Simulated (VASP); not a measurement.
# Mg2S (Imm2) in VASP: relaxation of cell and atoms with PBE

Aim: the relaxation of cell and atoms of Mg2S with PBE.

All numbers are computed with VASP 6.6.1; they aren't measurements. Logs are shortened: lines on timing, memory, paths and dates and some standing lists are left out, and cuts for length are marked.

### 1 The cell of the first run

The typed cell holds 3 atoms: a = 5.322 Å, b = 5.322 Å, c = 5.322 Å, α = 139.84°, β = 108.53°, γ = 85.29°.

### 2 Relaxation of cell and atoms, PBE

The input, INCAR:

```
SYSTEM = Mg2S
PREC = Accurate
ENCUT = 600
EDIFF = 1E-6
ISMEAR = 0
SIGMA = 0.1
LREAL = .FALSE.
LASPH = .TRUE.
NELM = 100
ALGO = Normal
ISIF = 3
LWAVE = .FALSE.
LCHARG = .FALSE.
GGA = PE
IBRION = 2
NSW = 80
EDIFFG = -0.01
```

The input, KPOINTS:

```
Automatic mesh
0
G
  14 14 14
  0 0 0
```

The input, POSCAR:

```
Mg2S
1.0
   -1.8272386095      3.1080611590      3.9146490450
    1.8272386095     -3.1080611590      3.9146490450
    1.8272386095      3.1080611590     -3.9146490450
Mg S
2 1
Direct
    0.3290227643      0.5559651897      0.7730575747
    0.7829076150      0.5559651897      0.2269424253
    1.0564696207      1.0564696207      0.0000000000
```

Potentials or basis: VASP PAW PBE potentials, release 64 (Mg, S).

Run with:

```console
> cat potpaw_PBE.64/Mg/POTCAR potpaw_PBE.64/S/POTCAR > POTCAR
> mpirun -np 1 vasp_std > vasp.out
```

OUTCAR:

```text
SYSTEM = Mg2S
   PREC = Accurate
   ENCUT = 600
   EDIFF = 1E-6
   ISMEAR = 0
   LREAL = .FALSE.
   LASPH = .TRUE.
   NELM = 100
   ISIF = 3
   GGA = PE
   IBRION = 2
   NSW = 80
   EDIFFG = -0.01

 ion  position               nearest neighbor table
   1  0.329  0.556  0.773-   3 2.49   3 2.49   2 2.82   2 3.39
   2  0.783  0.556  0.227-   3 2.49   3 2.49   1 2.82   1 3.39
   3  0.056  0.056  0.000-   1 2.49   1 2.49   2 2.49   2 2.49

  LATTYP: Found a body centered orthorhombic cell.
 ALAT       =     3.6544772190
 B/A-ratio  =     1.7009607518
 C/A-ratio  =     2.1423852499

  Lattice vectors:

 A1 = (  -1.8272386095,   3.1080611590,   3.9146490450)
 A2 = (   1.8272386095,  -3.1080611590,   3.9146490450)
 A3 = (   1.8272386095,   3.1080611590,  -3.9146490450)

Analysis of symmetry for initial positions (statically):
=====================================================================
 Subroutine PRICEL returns:
 Original cell was already a primitive cell.

 Routine SETGRP: Setting up the symmetry group for a
 body centered orthorhombic supercell.

 Subroutine GETGRP returns: Found  4 space group operations
 (whereof  4 operations were pure point group operations)
 out of a pool of  8 trial point group operations.

The static configuration has the point symmetry C_2v.

Analysis of symmetry for dynamics (positions and initial velocities):
=====================================================================
 Subroutine PRICEL returns:
 Original cell was already a primitive cell.

 Routine SETGRP: Setting up the symmetry group for a
 body centered orthorhombic supercell.

 Subroutine GETGRP returns: Found  4 space group operations
 (whereof  4 operations were pure point group operations)
 out of a pool of  8 trial point group operations.

The dynamic configuration has the point symmetry C_2v.

 Subroutine INISYM returns: Found  4 space group operations
 (whereof  4 operations are pure point group operations),
 and found     1 'primitive' translations

----------------------------------------------------------------------------------------

                                     Primitive cell

  volume of cell :      88.9278

  direct lattice vectors                    reciprocal lattice vectors
    -1.827238609  3.108061159  3.914649045     0.000000000  0.160871995  0.127725371
     1.827238609 -3.108061159  3.914649045     0.273636950  0.000000000  0.127725371
     1.827238609  3.108061159 -3.914649045     0.273636950  0.160871995  0.000000000

  length of vectors
     5.321966014  5.321966014  5.321966014     0.205410733  0.301978394  0.317422399

  position of ions in fractional coordinates (direct lattice)
     0.329022764  0.555965190  0.773057575
     0.782907615  0.555965190  0.226942425
     0.056469621  0.056469621  0.000000000

  ion indices of the primitive-cell ions
   primitive index   ion index
                 1           1
                 2           2
                 3           3

----------------------------------------------------------------------------------------

 KPOINTS: Automatic mesh

Automatic generation of k-mesh.
 Grid dimensions read from file:
 generate k-points for:   14   14   14

 Generating k-lattice:

  Cartesian coordinates                     Fractional coordinates (reciprocal lattice)
     0.000000000  0.011490857  0.009123241     0.071428571  0.000000000  0.000000000
     0.019545496  0.000000000  0.009123241    -0.000000000  0.071428571  0.000000000
     0.019545496  0.011490857  0.000000000    -0.000000000  0.000000000  0.071428571

  Length of vectors
     0.014672195  0.021569885  0.022673028

  Shift w.r.t. Gamma in fractional coordinates (k-lattice)
     0.000000000  0.000000000  0.000000000

 Subroutine IBZKPT returns following result:
 ===========================================

 Found    428 irreducible k-points:

 Following reciprocal coordinates:
            Coordinates               Weight
  0.000000  0.000000  0.000000      1.000000
  0.071429 -0.000000  0.000000      4.000000
  0.142857  0.000000  0.000000      4.000000
  0.214286  0.000000 -0.000000      4.000000
  0.285714 -0.000000  0.000000      4.000000
  0.357143  0.000000  0.000000      4.000000
[... 16 lines left out ...]
  0.000000  0.142857  0.000000      4.000000
  0.071429  0.142857  0.000000      8.000000
 [... further k-points ...]
   k-points           NKPTS =    428   k-points in BZ     NKDIM =    428   number of bands    NBANDS=      9
   number of dos      NEDOS =    301   number of ions     NIONS =      3
   total plane-waves  NPLWV = 110592
   dimension x,y,z NGX =    48 NGY =   48 NGZ =   48
   dimension x,y,z NGXF=    96 NGYF=   96 NGZF=   96
   ions per type =               2   1
   NGX,Y,Z   is equivalent  to a cutoff of  14.99, 14.99, 14.99 a.u.
   NGXF,Y,Z  is equivalent  to a cutoff of  29.99, 29.99, 29.99 a.u.
 SYSTEM =  Mg2S
   PREC   = accura    normal or accurate (medium, high low for compatibility)
   ISTART =      0    job   : 0-new  1-cont  2-samecut
   ICHARG =      2    charge: 1-file 2-atom 10-const
   ISPIN  =      1    spin polarized calculation?
   LNONCOLLINEAR =      F non collinear calculations
   LSORBIT =      F    spin-orbit coupling
   LASPH  =      T    aspherical Exc in radial PAW
   ENCUT  =  600.0 eV  44.10 Ry    6.64 a.u.  10.63 10.63 10.63*2*pi/ulx,y,z
   NELM   =    100;   NELMIN=  2; NELMDL= -5     # of ELM steps
   EDIFF  = 0.1E-05   stopping-criterion for ELM
   LREAL  =      F    real-space projection
   EDIFFG = -.1E-01   stopping-criterion for IOM
   NSW    =     80    number of steps for IOM
   IBRION =      2    ionic relax: 0-MD 1-quasi-New 2-CG
   NFREE  =      1    steps in history (QN), initial steepest desc. (CG)
   ISIF   =      3    stress and relaxation
   ISYM   =      2    0-nonsym 1-usesym 2-fastsym
   POTIM  = 0.5000    time-step for ionic-motion
   TEBEG  =    0.0;   TEEND  =   0.0 temperature during run
   PSTRESS=    0.0 pullay stress
   NELECT =      10.0000    total number of electrons
   NUPDOWN=      -1.0000    fix difference up-down
   EMIN   =  10.00;   EMAX   =-10.00  energy-range for DOS
   EFERMI =   0.00;   METHOD = LEGACY
   ISMEAR =     0;   SIGMA  =   0.10  broadening in eV -4-tet -1-fermi 0-gaus
   EFERMI_NEDOS =   21; number of points for ismear=-14 and -15
   IALGO  =     38    algorithm
   IMIX   =      4    mixing-type and parameters
     AMIX     =   0.40;   BMIX     =  1.00
     AMIX_MAG =   1.60;   BMIX_MAG =  1.00
  volume/ion in A,a.u.               =      29.64       200.04
  Fermi-wavevector in a.u.,A,eV,Ry     =   0.790185  1.493234  8.495380  0.624393
  Thomas-Fermi vector in A             =   1.895476
   LORBIT       =      0    0 simple, 1 ext, 2 COOP (PROOUT), +10 PAW based schemes
   GGA     = PE    functional components
   LHFCALC =     F    Hartree Fock is set to
   AEXX    =    0.0000 exact exchange contribution
   IVDW    =     0    specifies the selected vdW correction
   LEPSILON=     F    determine dielectric tensor
   LRPA    =     F    only Hartree local field effects (RPA)
 conjugate gradient relaxation of ions
 non-spin polarized calculation
 Gauss-broadening in eV      SIGMA  =   0.10
  energy-cutoff  :      600.00
  volume of cell :       88.93
 maximum number of plane-waves:      3005
 NGX is ok and might be reduce to    48
   NGX = 21   NGY = 21   NGZ = 21

--------------------------------------- Ionic step        1  -------------------------------------------

 number of electron      10.0000000 magnetization

 Free energy of the ion-electron system (eV)
  ---------------------------------------------------
  ext. energy  EPLUGINS =         0.00000000
  ---------------------------------------------------
  free energy    TOTEN  =        -8.60639655 eV

  energy without entropy =       -8.60593706  energy(sigma->0) =       -8.60616680

------------------------ aborting loop because EDIFF is reached ----------------------------------------

  FORCE on cell =-STRESS in cart. coord.  units (eV):
  Direction    XX          YY          ZZ          XY          YZ          ZX
  --------------------------------------------------------------------------------------
  -------------------------------------------------------------------------------------
  Total       -0.0508952     -0.0409037      0.0026773      0.0000000      0.0000000      0.0000000
  in kB       -0.9169581     -0.7369453      0.0482350      0.0000000      0.0000000      0.0000000
  external PRESSURE =      -0.5352228 kB  Pullay stress =       0.0000000 kB

 VOLUME and BASIS-vectors are now :
 -----------------------------------------------------------------------------
  energy-cutoff  :      600.00
  volume of cell :       88.93
      direct lattice vectors                 reciprocal lattice vectors
    -1.827238609  3.108061159  3.914649045     0.000000000  0.160871995  0.127725371
     1.827238609 -3.108061159  3.914649045     0.273636950  0.000000000  0.127725371
     1.827238609  3.108061159 -3.914649045     0.273636950  0.160871995  0.000000000

 POSITION                                       TOTAL-FORCE (eV/Angst)
 -----------------------------------------------------------------------------------
      1.82724      1.69736      0.43817        -0.000000     -0.007443      0.000492
      0.00000      1.41070      4.35282        -0.000000      0.007443      0.000492
      0.00000      0.00000      0.44212         0.000000      0.000000     -0.000984
 -----------------------------------------------------------------------------------
    total drift:                               -0.000000     -0.000000      0.000037

  FREE ENERGIE OF THE ION-ELECTRON SYSTEM (eV)
  ---------------------------------------------------
  free  energy   TOTEN  =        -8.6063965480 eV

  energy  without entropy=       -8.6059370591  energy(sigma->0) =       -8.60616680

--------------------------------------- Ionic step        2  -------------------------------------------

 number of electron      10.0000000 magnetization

 Free energy of the ion-electron system (eV)
  ---------------------------------------------------
  ext. energy  EPLUGINS =         0.00000000
  ---------------------------------------------------
  free energy    TOTEN  =        -8.60643580 eV

  energy without entropy =       -8.60597048  energy(sigma->0) =       -8.60620314

 E-fermi :   1.9271     XC(G=0):  -7.4530

 val. band max:        1.8807081053   @ k =   0.0714   0.5000   0.0000
 cond. band min:       1.9643902420   @ k =   0.5000  -0.0714   0.0714
 fundamental gap:      0.0836821367
 Fermi energy:         1.9271237097

 k-point     1 :       0.0000    0.0000    0.0000
  band No.  band energies     occupation
      1     -11.5584      2.00000
      2      -2.6487      2.00000
      3      -1.1344      2.00000
      4      -1.0824      2.00000
      5      -0.8488      2.00000
      6       3.5405      0.00000
      7       4.8252      0.00000
      8       5.3478      0.00000
      9       6.6779      0.00000

 k-point     2 :       0.0714   -0.0000    0.0000
  band No.  band energies     occupation
      1     -11.5560      2.00000
      2      -2.7077      2.00000
      3      -1.2615      2.00000
      4      -0.8750      2.00000
      5      -0.8501      2.00000
      6       3.5220      0.00000
      7       4.7000      0.00000
      8       5.4446      0.00000
      9       6.7826      0.00000
[... 253 lines left out ...]
 k-point    24 :       0.0714    0.1429    0.0000
  band No.  band energies     occupation
      1     -11.4572      2.00000
      2      -2.6415      2.00000
      3      -1.8440      2.00000
      4      -1.2541      2.00000
      5      -0.2114      2.00000
      6       3.7570      0.00000
      7       4.5533      0.00000
      8       6.1484      0.00000
      9       6.2820      0.00000

 [... further k-points ...]

------------------------ aborting loop because EDIFF is reached ----------------------------------------

  FORCE on cell =-STRESS in cart. coord.  units (eV):
  Direction    XX          YY          ZZ          XY          YZ          ZX
  --------------------------------------------------------------------------------------
  -------------------------------------------------------------------------------------
  Total       -0.0048453      0.0105030      0.0017381      0.0000000      0.0000000      0.0000000
  in kB       -0.0874215      0.1895003      0.0313595      0.0000000      0.0000000      0.0000000
  external PRESSURE =       0.0444794 kB  Pullay stress =       0.0000000 kB

 VOLUME and BASIS-vectors are now :
 -----------------------------------------------------------------------------
  energy-cutoff  :      600.00
  volume of cell :       88.80
      direct lattice vectors                 reciprocal lattice vectors
    -1.825743126  3.106016778  3.914817581     0.000000000  0.160977881  0.127719872
     1.825743126 -3.106016778  3.914817581     0.273861089  0.000000000  0.127719872
     1.825743126  3.106016778 -3.914817581     0.273861089  0.160977881  0.000000000

 POSITION                                       TOTAL-FORCE (eV/Angst)
 -----------------------------------------------------------------------------------
      1.82574      1.69588      0.43821         0.000000      0.001329      0.000462
      0.00000      1.41013      4.35303        -0.000000     -0.001329      0.000462
      0.00000      0.00000      0.44209        -0.000000     -0.000000     -0.000924
 -----------------------------------------------------------------------------------
    total drift:                               -0.000000     -0.000000      0.000034

  FREE ENERGIE OF THE ION-ELECTRON SYSTEM (eV)
  ---------------------------------------------------
  free  energy   TOTEN  =        -8.6064358010 eV

  energy  without entropy=       -8.6059704831  energy(sigma->0) =       -8.60620314

 reached required accuracy - stopping structural energy minimisation
```

It took 4.2 min on 1 thread of Intel Xeon 6975P-C (Granite Rapids), shared host; peak memory 0.73 GiB.

What came out:

```
Free energy                           : -8.6064 eV
Relaxed volume                        : 29.60 Å³/atom
Relaxed cell                          : a = 5.320 Å, b = 5.320 Å, c = 5.320 Å, α = 139.86°, β = 108.56°, γ = 85.25°
Space group after relaxing (to 0.1 Å) : Immm (No. 71)
Energy gained by relaxing             : 0.0 meV/atom
Ionic steps                           : 2
Pressure after relaxing               : 0.0 GPa
Band gap on the k mesh                : zero (bands 5 and 6 overlap by 0.13 eV)
```

Final structure:
```xyz
3
Lattice="-1.8257 3.1060 3.9148 1.8257 -3.1060 3.9148 1.8257 3.1060 -3.9148" Properties=species:S:1:pos:R:3 pbc="T T T"
Mg    1.8257    1.6959    0.4382
Mg    0.0000    1.4101    4.3530
S     0.0000    0.0000    0.4421
```

Levels at points of the mesh, in eV from the Fermi level:
```tsv
k point	band 2	band 3	band 4	band 5	band 6	band 7	band 8	band 9
(0.00, 0.00, 0.00)	-4.58	-3.06	-3.01	-2.78	1.61	2.90	3.42	4.75
(0.50, 0.00, 0.00)	-5.39	-3.42	-2.80	-0.74	-0.08	2.59	3.59	4.46
(0.00, 0.50, 0.00)	-5.84	-4.02	-2.83	0.05	0.30	1.52	2.62	4.78
(0.50, 0.50, 0.00)	-5.77	-4.18	-2.77	-1.12	1.89	2.05	3.62	3.94
(0.50, 0.50, 0.50)	-5.00	-4.08	-2.84	-2.27	2.04	2.79	3.18	6.29
```

Caveat: semilocal functionals underestimate gaps, and a narrow one can read as zero.

The gap in the log of VASP goes by the Fermi energy; the results here count the filled bands.